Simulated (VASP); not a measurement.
Input of a VASP 6.6.1 run:

The input POSCAR:

```
GaP
1.0
    0.0000000000      2.7192251051      2.7192251051
    2.7192251051      0.0000000000      2.7192251051
    2.7192251051      2.7192251051      0.0000000000
Ga P
1 1
Direct
    0.0000000000      0.0000000000      0.0000000000
    0.2500000000      0.2500000000      0.2500000000
```

File INCAR.step1:

```
SYSTEM = GaP
PREC = Accurate
ENCUT = 520
EDIFF = 1E-5
ISMEAR = 0
SIGMA = 0.01
LREAL = .False.
LASPH = .True.
NELM = 150
ALGO = Normal
ISIF = 2
LWAVE = .True.
LCHARG = .False.
LNONCOLLINEAR = .True.
MAGMOM = 0 0 0 0 0 0
LORBIT = 11
LSORBIT = .True.
GGA_COMPAT = .False.
LORBMOM = .True.
GGA = PE
NBANDS = 30
KPAR = 4
```

Contents of INCAR.step2:

```
SYSTEM = GaP
PREC = Accurate
ENCUT = 520
EDIFF = 1E-6
ISMEAR = 0
SIGMA = 0.01
LREAL = .False.
LASPH = .True.
NELM = 150
ALGO = Normal
ISIF = 2
LWAVE = .False.
LCHARG = .False.
LNONCOLLINEAR = .True.
MAGMOM = 0 0 0 0 0 0
LORBIT = 11
LSORBIT = .True.
GGA_COMPAT = .False.
LORBMOM = .True.
GGA = PE
LHFCALC = .True.
HFSCREEN = 0.2079
PRECFOCK = Normal
ISTART = 1
NBANDS = 30
KPAR = 4
```

File KPOINTS:

```
Automatic mesh
0
Gamma
  6 6 6
  0 0 0
```

Potentials or basis: VASP PAW PBE potentials, release 64 (Ga_d, P).

Launch:

```sh
$ cat potpaw_PBE.64/Ga_d/POTCAR potpaw_PBE.64/P/POTCAR > POTCAR
$ cp INCAR.step1 INCAR
$ mpirun -np 4 vasp_ncl > vasp.out
$ cp INCAR.step2 INCAR
$ mpirun -np 4 vasp_ncl > vasp.out
```

Question: Estimate the net moment.

Answer: 0.00 μB per cell.

Question: Estimate the pressure.

Answer: 1.2 GPa.

Moments on the atoms (μB; x, y, z):
```
Ga  0.00 0.00 0.00
P   0.00 0.00 0.00
```

Caveat: the PAW data sets were made with another functional, which shifts forces and pressure a little.

Run time: the HSE06 single point with spin-orbit coupling behind this (2 atoms in its input) took 52 min of wall time on 4 MPI ranks of Intel Xeon Platinum 8559C (Emerald Rapids). The host was shared with other jobs, which can slow a run.
